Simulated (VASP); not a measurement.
# YSi27C26 (a cell with a defect) in VASP: relaxation of the atoms with PBE

Aim: the relaxation of the atoms of YSi27C26 (a cell with a defect) with PBE.

All numbers are computed with VASP 6.6.1; they aren't measurements. Logs are shortened: lines on timing, memory, paths and dates and some standing lists are left out, and cuts for length are marked.

## 1. The cell of the first run

The cell holds a defect, 54 atoms: a = 9.245 Å, b = 9.245 Å, c = 9.245 Å, α = 60.00°, β = 60.00°, γ = 60.00°.

## 2. Relaxation of the atoms, PBE

Contents of INCAR:

```
PREC = Accurate
ENCUT = 520
EDIFF = 1E-6
ISMEAR = -1
SIGMA = 0.01
LREAL = Auto
LASPH = T
NELM = 80
ALGO = Normal
ISIF = 2
LWAVE = F
LCHARG = F
GGA = PE
IBRION = 2
NSW = 60
EDIFFG = -0.03
NELECT = 224.0
LUSENCCL = F
```

Contents of KPOINTS:

```
regular mesh
0
Gamma
  3 3 3
```

Contents of POSCAR:

```
YSi27C26
1.0
    0.0000000000      6.5370000000      6.5370000000
    6.5370000000      0.0000000000      6.5370000000
    6.5370000000      6.5370000000      0.0000000000
Si Y C
27 1 26
Direct
    0.0000000000      0.0000000000      0.0000000000
    0.0000000000      0.0000000000      0.3333333333
    0.0000000000      0.0000000000      0.6666666667
    0.0000000000      0.3333333333      0.0000000000
    0.0000000000      0.3333333333      0.3333333333
    0.0000000000      0.3333333333      0.6666666667
    0.0000000000      0.6666666667      0.0000000000
    0.0000000000      0.6666666667      0.3333333333
    0.0000000000      0.6666666667      0.6666666667
    0.3333333333      0.0000000000      0.0000000000
    0.3333333333      0.0000000000      0.3333333333
    0.3333333333      0.0000000000      0.6666666667
    0.3333333333      0.3333333333      0.0000000000
    0.3333333333      0.3333333333      0.3333333333
    0.3333333333      0.3333333333      0.6666666667
    0.3333333333      0.6666666667      0.0000000000
    0.3333333333      0.6666666667      0.3333333333
    0.3333333333      0.6666666667      0.6666666667
    0.6666666667      0.0000000000      0.0000000000
    0.6666666667      0.0000000000      0.3333333333
    0.6666666667      0.0000000000      0.6666666667
    0.6666666667      0.3333333333      0.0000000000
    0.6666666667      0.3333333333      0.3333333333
    0.6666666667      0.3333333333      0.6666666667
    0.6666666667      0.6666666667      0.0000000000
    0.6666666667      0.6666666667      0.3333333333
    0.6666666667      0.6666666667      0.6666666667
    0.0833333333      0.0833333333      0.0833333333
    0.0833333333      0.0833333333      0.4166666667
    0.0833333333      0.0833333333      0.7500000000
    0.0833333333      0.4166666667      0.0833333333
    0.0833333333      0.4166666667      0.4166666667
    0.0833333333      0.4166666667      0.7500000000
    0.0833333333      0.7500000000      0.0833333333
    0.0833333333      0.7500000000      0.4166666667
    0.0833333333      0.7500000000      0.7500000000
    0.4166666667      0.0833333333      0.0833333333
    0.4166666667      0.0833333333      0.4166666667
    0.4166666667      0.0833333333      0.7500000000
    0.4166666667      0.4166666667      0.0833333333
    0.4166666667      0.4166666667      0.4166666667
    0.4166666667      0.4166666667      0.7500000000
    0.4166666667      0.7500000000      0.0833333333
    0.4166666667      0.7500000000      0.4166666667
    0.4166666667      0.7500000000      0.7500000000
    0.7500000000      0.0833333333      0.0833333333
    0.7500000000      0.0833333333      0.4166666667
    0.7500000000      0.0833333333      0.7500000000
    0.7500000000      0.4166666667      0.0833333333
    0.7500000000      0.4166666667      0.4166666667
    0.7500000000      0.4166666667      0.7500000000
    0.7500000000      0.7500000000      0.0833333333
    0.7500000000      0.7500000000      0.4166666667
    0.7500000000      0.7500000000      0.7500000000
```

Potentials or basis: VASP PAW PBE potentials, release 64 (Si, Y_sv, C).

Launch:

```console
$ cat potpaw_PBE.64/Si/POTCAR potpaw_PBE.64/Y_sv/POTCAR potpaw_PBE.64/C/POTCAR > POTCAR
$ mpirun -np 1 vasp_std > vasp.out
```

OUTCAR:

```text
PREC = Accurate
   ENCUT = 520
   EDIFF = 1E-6
   ISMEAR = -1
   LREAL = Auto
   LASPH = T
   NELM = 80
   ISIF = 2
   GGA = PE
   IBRION = 2
   NSW = 60
   EDIFFG = -0.03
   NELECT = 224.0

 ion  position               nearest neighbor table
   1  0.000  0.000  0.000-  28 1.89  30 1.89  34 1.89  46 1.89   7 3.08   8 3.08  10 3.08  12 3.08
                            16 3.08  19 3.08  20 3.08  22 3.08   2 3.08   3 3.08   4 3.08   6 3.08
   2  0.000  0.000  0.333-  28 1.89  29 1.89  35 1.89  47 1.89  10 3.08  11 3.08  17 3.08  20 3.08
                            23 3.08   1 3.08   4 3.08   5 3.08   8 3.08  21 3.08   9 3.08   3 3.08
   3  0.000  0.000  0.667-  30 1.89  29 1.89  36 1.89  48 1.89  12 3.08  18 3.08  19 3.08  21 3.08
                            24 3.08   1 3.08   6 3.08   7 3.08   9 3.08  11 3.08   5 3.08   2 3.08
   4  0.000  0.333  0.000-  28 1.89  31 1.89  33 1.89  49 1.89  10 3.08  13 3.08  15 3.08  22 3.08
                            23 3.08   1 3.08   2 3.08   5 3.08   6 3.08   9 3.08  25 3.08   7 3.08
   5  0.000  0.333  0.333-  29 1.89  31 1.89  50 1.89  32 1.89  14 3.08  23 3.08   2 3.08   4 3.08
                            11 3.08  13 3.08   3 3.08   7 3.08  24 3.08  26 3.08   6 3.08   8 3.08
   6  0.000  0.333  0.667-  30 1.89  32 1.89  33 1.89  51 1.89  15 3.08  22 3.08  24 3.08   1 3.08
                             3 3.08   4 3.08  12 3.08  14 3.08  27 3.08   8 3.08   9 3.08   5 3.08
   7  0.000  0.667  0.000-  34 1.89  31 1.89  36 1.89  52 1.89  16 3.08  18 3.08  19 3.08  25 3.08
                            26 3.08   1 3.08   3 3.08   8 3.08   9 3.08  13 3.08   5 3.08   4 3.08
   8  0.000  0.667  0.333-  32 1.89  34 1.89  35 1.89  53 1.89  17 3.08  20 3.08  26 3.08   1 3.08
                             2 3.08   7 3.08  16 3.08  14 3.08  27 3.08   5 3.08   9 3.08   6 3.08
   9  0.000  0.667  0.667-  36 1.89  35 1.89  33 1.89  54 1.89  25 3.08  27 3.08   3 3.08   7 3.08
[... 51 lines left out ...]
  41  0.417  0.417  0.417-  15 1.89  17 1.89  23 1.89  14 1.89
  42  0.417  0.417  0.750-  13 1.89  18 1.89  24 1.89  15 1.89
  43  0.417  0.750  0.083-  10 1.89  16 1.89  17 1.89  25 1.89  28 3.08
  44  0.417  0.750  0.417-  11 1.89  18 1.89  26 1.89  17 1.89
  45  0.417  0.750  0.750-  12 1.89  16 1.89  18 1.89  27 1.89
  46  0.750  0.083  0.083-  19 1.89   1 1.89  20 1.89  22 1.89  28 3.08
  47  0.750  0.083  0.417-   2 1.89  20 1.89  21 1.89  23 1.89  28 3.08
  48  0.750  0.083  0.750-  21 1.89  19 1.89   3 1.89  24 1.89
  49  0.750  0.417  0.083-   4 1.89  22 1.89  23 1.89  25 1.89  28 3.08
  50  0.750  0.417  0.417-   5 1.89  24 1.89  26 1.89  23 1.89
  51  0.750  0.417  0.750-   6 1.89  22 1.89  24 1.89  27 1.89
  52  0.750  0.750  0.083-  25 1.89  19 1.89   7 1.89  26 1.89
  53  0.750  0.750  0.417-   8 1.89  20 1.89  26 1.89  27 1.89
  54  0.750  0.750  0.750-  27 1.89  21 1.89  25 1.89   9 1.89

  LATTYP: Found a face centered cubic cell.
 ALAT       =    13.0740000000

  Lattice vectors:

 A1 = (   0.0000000000,   6.5370000000,   6.5370000000)
 A2 = (   6.5370000000,   0.0000000000,   6.5370000000)
 A3 = (   6.5370000000,   6.5370000000,   0.0000000000)

Analysis of symmetry for initial positions (statically):
=====================================================================
 Subroutine PRICEL returns:
 Original cell was already a primitive cell.

 Routine SETGRP: Setting up the symmetry group for a
 face centered cubic supercell.

 Subroutine GETGRP returns: Found 24 space group operations
 (whereof  6 operations were pure point group operations)
 out of a pool of 48 trial point group operations.

The static configuration has the point symmetry C_3v.
 The point group associated with its full space group is T_d .

Analysis of symmetry for dynamics (positions and initial velocities):
=====================================================================
 Subroutine PRICEL returns:
 Original cell was already a primitive cell.

 Routine SETGRP: Setting up the symmetry group for a
 face centered cubic supercell.

 Subroutine GETGRP returns: Found 24 space group operations
 (whereof  6 operations were pure point group operations)
 out of a pool of 48 trial point group operations.

The dynamic configuration has the point symmetry C_3v.
 The point group associated with its full space group is T_d .

 Subroutine INISYM returns: Found 24 space group operations
 (whereof  6 operations are pure point group operations),
 and found     1 'primitive' translations

----------------------------------------------------------------------------------------

                                     Primitive cell
[... 152 lines left out ...]
  0.000000  0.000000  0.000000      1.000000
  0.333333  0.000000  0.000000      8.000000
  0.333333  0.333333  0.000000      6.000000
 -0.333333  0.333333  0.000000     12.000000
   k-points           NKPTS =      4   k-points in BZ     NKDIM =      4   number of bands    NBANDS=    140
   number of dos      NEDOS =    301   number of ions     NIONS =     54
   total plane-waves  NPLWV = 343000
   dimension x,y,z NGX =    70 NGY =   70 NGZ =   70
   dimension x,y,z NGXF=   140 NGYF=  140 NGZF=  140
   ions per type =              27   1  26
   NGX,Y,Z   is equivalent  to a cutoff of  12.59, 12.59, 12.59 a.u.
   NGXF,Y,Z  is equivalent  to a cutoff of  25.18, 25.18, 25.18 a.u.
 SYSTEM =  unknown system
   PREC   = accura    normal or accurate (medium, high low for compatibility)
   ISTART =      0    job   : 0-new  1-cont  2-samecut
   ICHARG =      2    charge: 1-file 2-atom 10-const
   ISPIN  =      1    spin polarized calculation?
   LNONCOLLINEAR =      F non collinear calculations
   LSORBIT =      F    spin-orbit coupling
   LASPH  =      T    aspherical Exc in radial PAW
   ENCUT  =  520.0 eV  38.22 Ry    6.18 a.u.  17.19 17.19 17.19*2*pi/ulx,y,z
   NELM   =     80;   NELMIN=  2; NELMDL= -5     # of ELM steps
   EDIFF  = 0.1E-05   stopping-criterion for ELM
   LREAL  =      T    real-space projection
   EDIFFG = -.3E-01   stopping-criterion for IOM
   NSW    =     60    number of steps for IOM
   IBRION =      2    ionic relax: 0-MD 1-quasi-New 2-CG
   NFREE  =      1    steps in history (QN), initial steepest desc. (CG)
   ISIF   =      2    stress and relaxation
   ISYM   =      2    0-nonsym 1-usesym 2-fastsym
   POTIM  = 0.5000    time-step for ionic-motion
   TEBEG  =    0.0;   TEEND  =   0.0 temperature during run
   PSTRESS=    0.0 pullay stress
   NELECT =     224.0000    total number of electrons
   NUPDOWN=      -1.0000    fix difference up-down
   EMIN   =  10.00;   EMAX   =-10.00  energy-range for DOS
   EFERMI =   0.00;   METHOD = LEGACY
   ISMEAR =    -1;   SIGMA  =   0.01  broadening in eV -4-tet -1-fermi 0-gaus
   EFERMI_NEDOS =   21; number of points for ismear=-14 and -15
   IALGO  =     38    algorithm
   IMIX   =      4    mixing-type and parameters
     AMIX     =   0.40;   BMIX     =  1.00
     AMIX_MAG =   1.60;   BMIX_MAG =  1.00
  volume/ion in A,a.u.               =      10.35        69.82
  Fermi-wavevector in a.u.,A,eV,Ry     =   1.207172  2.281224 19.827271  1.457263
  Thomas-Fermi vector in A             =   2.342817
   LORBIT       =      0    0 simple, 1 ext, 2 COOP (PROOUT), +10 PAW based schemes
   GGA     = PE    functional components
   LHFCALC =     F    Hartree Fock is set to
   AEXX    =    0.0000 exact exchange contribution
   IVDW    =     0    specifies the selected vdW correction
   LEPSILON=     F    determine dielectric tensor
   LRPA    =     F    only Hartree local field effects (RPA)
 conjugate gradient relaxation of ions
 non-spin polarized calculation
  energy-cutoff  :      520.00
  volume of cell :      558.68
 maximum number of plane-waves:     15070
 NGX is ok and might be reduce to    70

--------------------------------------- Ionic step        1  -------------------------------------------

 number of electron     224.0000000 magnetization

 Free energy of the ion-electron system (eV)
  ---------------------------------------------------
  ext. energy  EPLUGINS =         0.00000000
  ---------------------------------------------------
  free energy    TOTEN  =      -365.14832265 eV

  energy without entropy =     -365.13964014  energy(sigma->0) =     -365.14398140

 E-fermi :   9.7706     XC(G=0): -11.4826

 val. band max:        9.7588260426   @ k =   0.3333   0.0000   0.0000
 cond. band min:       9.7958906658   @ k =   0.3333   0.3333   0.0000
 fundamental gap:      0.0370646231
 Fermi energy:         9.7706394108

 k-point     1 :       0.0000    0.0000    0.0000
  band No.  band energies     occupation
      1     -31.8001      2.00000
      2     -13.1667      2.00000
      3     -13.1667      2.00000
      4     -13.1667      2.00000
      5      -7.1837      2.00000
      6      -5.2129      2.00000
[... 497 lines left out ...]
    123      12.6701      0.00000
    124      12.7681      0.00000
 [bands above 124 left out]

------------------------ aborting loop because EDIFF is reached ----------------------------------------

  FORCE on cell =-STRESS in cart. coord.  units (eV):
  Direction    XX          YY          ZZ          XY          YZ          ZX
  --------------------------------------------------------------------------------------
  -------------------------------------------------------------------------------------
  Total       61.7858614     61.7858614     61.7858614     -0.0000000     -0.0000000      0.0000000
  in kB      177.1879722    177.1879722    177.1879722     -0.0000000     -0.0000000      0.0000000
  external PRESSURE =     177.1879722 kB  Pullay stress =       0.0000000 kB
[... 691 lines left out ...]
--------------------------------------- Ionic step        9  -------------------------------------------

 number of electron     224.0000000 magnetization

 Free energy of the ion-electron system (eV)
  ---------------------------------------------------
  ext. energy  EPLUGINS =         0.00000000
  ---------------------------------------------------
  free energy    TOTEN  =      -382.54142329 eV

  energy without entropy =     -382.54142329  energy(sigma->0) =     -382.54142329

 E-fermi :  10.3327     XC(G=0): -11.4956

 val. band max:       10.0731680868   @ k =   0.3333   0.3333   0.0000
 cond. band min:      10.5650346090   @ k =   0.0000   0.0000   0.0000
 fundamental gap:      0.4918665222
 Fermi energy:        10.3327487659

 k-point     1 :       0.0000    0.0000    0.0000
  band No.  band energies     occupation
      1     -33.3137      2.00000
      2     -13.4831      2.00000
      3     -13.4831      2.00000
      4     -13.4831      2.00000
      5      -7.3143      2.00000
      6      -5.4533      2.00000
[... 497 lines left out ...]
    123      12.7551      0.00000
    124      12.8972      0.00000
 [bands above 124 left out]

------------------------ aborting loop because EDIFF is reached ----------------------------------------

  FORCE on cell =-STRESS in cart. coord.  units (eV):
  Direction    XX          YY          ZZ          XY          YZ          ZX
  --------------------------------------------------------------------------------------
  -------------------------------------------------------------------------------------
  Total       47.4481539     47.4481539     47.4481539      0.0000000      0.0000000      0.0000000
  in kB      136.0706477    136.0706477    136.0706477      0.0000000      0.0000000      0.0000000
  external PRESSURE =     136.0706477 kB  Pullay stress =       0.0000000 kB
[... 69 lines left out ...]
  FREE ENERGIE OF THE ION-ELECTRON SYSTEM (eV)
  ---------------------------------------------------
  free  energy   TOTEN  =      -382.5414232891 eV

  energy  without entropy=     -382.5414232891  energy(sigma->0) =     -382.54142329

 reached required accuracy - stopping structural energy minimisation
```

Wall time 14 min (1 × NVIDIA H100 80GB with 1 thread of Intel Xeon Platinum 8481C at 2.70GHz (Sapphire Rapids), shared host); peak memory 1.6 GiB.

Results:

| Item | Value |
| --- | --- |
| Free energy | -382.5414 eV |
| Energy gained by relaxing | 322.1 meV/atom |
| Ionic steps | 9 |
| Largest force after relaxing | 0.026 eV/Å |

Forces in eV/Å, atoms in the order of the input:
```
Si   0.003  0.003  0.003
Si  -0.003 -0.003  0.003
Si   0.000  0.000 -0.026
Si  -0.003  0.003 -0.003
Si   0.006 -0.003 -0.003
Si   0.003 -0.006 -0.003
Si   0.000 -0.026  0.000
Si   0.003 -0.003 -0.006
Si   0.026  0.000  0.000
Si   0.003 -0.003 -0.003
Si  -0.003  0.006 -0.003
Si  -0.006  0.003 -0.003
Si  -0.003 -0.003  0.006
Si   0.000  0.000  0.000
Si   0.003  0.003  0.006
Si  -0.006 -0.003  0.003
Si   0.003  0.006  0.003
Si   0.004 -0.004 -0.004
Si  -0.026  0.000  0.000
Si  -0.003  0.003 -0.006
Si   0.000  0.026  0.000
Si  -0.003 -0.006  0.003
Si   0.006  0.003  0.003
Si  -0.004  0.004 -0.004
Si   0.000  0.000  0.026
Si  -0.004 -0.004  0.004
Si   0.004  0.004  0.004
Y    0.000  0.000  0.000
C    0.003  0.003 -0.017
C   -0.003 -0.003 -0.017
C    0.003 -0.017  0.003
C    0.007 -0.007 -0.007
C    0.017 -0.003  0.003
C   -0.003 -0.017 -0.003
C    0.017  0.003 -0.003
C   -0.007  0.007  0.007
C   -0.017  0.003  0.003
C   -0.007  0.007 -0.007
C   -0.003  0.017  0.003
C   -0.007 -0.007  0.007
C    0.007  0.007  0.007
C    0.000  0.000 -0.026
C   -0.003  0.003  0.017
C    0.000 -0.026  0.000
C    0.026  0.000  0.000
C   -0.017 -0.003 -0.003
C    0.003  0.017 -0.003
C    0.007 -0.007  0.007
C    0.003 -0.003  0.017
C   -0.026  0.000  0.000
C    0.000  0.026  0.000
C    0.007  0.007 -0.007
C    0.000  0.000  0.026
C   -0.007 -0.007 -0.007
```

The path:
```tsv
step	energy change (eV)	largest force (eV/Å)	pressure (GPa)
1	0.0000	14.2323	17.72
2	-16.8893	1.1305	14.16
3	-16.9397	1.2035	13.88
4	-16.9781	1.0976	13.97
5	-17.2708	0.8928	13.66
6	-17.3517	0.4835	13.67
7	-17.3832	0.2048	13.58
8	-17.3885	0.1213	13.60
9	-17.3931	0.0258	13.61
```

Final structure:
```
CELL_PARAMETERS angstrom
0.00000 6.53700 6.53700
6.53700 0.00000 6.53700
6.53700 6.53700 0.00000
ATOMIC_POSITIONS crystal
Si 0.96658 0.96658 0.96658
Si 0.96658 0.96658 0.43360
Si 0.99727 0.99727 0.66940
Si 0.96658 0.43360 0.96658
Si 0.99919 0.33423 0.33423
Si 0.99919 0.33423 0.66568
Si 0.99727 0.66940 0.99727
Si 0.99919 0.66568 0.33423
Si 0.99727 0.66940 0.66940
Si 0.43360 0.96658 0.96658
Si 0.33423 0.99919 0.33423
Si 0.33423 0.99919 0.66568
Si 0.33423 0.33423 0.99919
Si 0.33333 0.33333 0.33333
Si 0.33423 0.33423 0.66568
Si 0.33423 0.66568 0.99919
Si 0.33423 0.66568 0.33423
Si 0.33421 0.66637 0.66637
Si 0.66940 0.99727 0.99727
Si 0.66568 0.99919 0.33423
Si 0.66940 0.99727 0.66940
Si 0.66568 0.33423 0.99919
Si 0.66568 0.33423 0.33423
Si 0.66637 0.33421 0.66637
Si 0.66940 0.66940 0.99727
Si 0.66637 0.66637 0.33421
Si 0.66637 0.66637 0.66637
Y 0.08333 0.08333 0.08333
C 0.08759 0.08759 0.41487
C 0.08759 0.08759 0.74328
C 0.08759 0.41487 0.08759
C 0.08333 0.41667 0.41667
C 0.08759 0.41487 0.74328
C 0.08759 0.74328 0.08759
C 0.08759 0.74328 0.41487
C 0.08970 0.74788 0.74788
C 0.41487 0.08759 0.08759
C 0.41667 0.08333 0.41667
C 0.41487 0.08759 0.74328
C 0.41667 0.41667 0.08333
C 0.41667 0.41667 0.41667
C 0.41683 0.41683 0.74984
C 0.41487 0.74328 0.08759
C 0.41683 0.74984 0.41683
C 0.41683 0.74984 0.74984
C 0.74328 0.08759 0.08759
C 0.74328 0.08759 0.41487
C 0.74788 0.08970 0.74788
C 0.74328 0.41487 0.08759
C 0.74984 0.41683 0.41683
C 0.74984 0.41683 0.74984
C 0.74788 0.74788 0.08970
C 0.74984 0.74984 0.41683
C 0.74788 0.74788 0.74788
```

Caveat: the cell carries a net charge on a neutralising background, which shifts energy and pressure; the cell is charged against a uniform background, so pressure and absolute levels hang on convention.
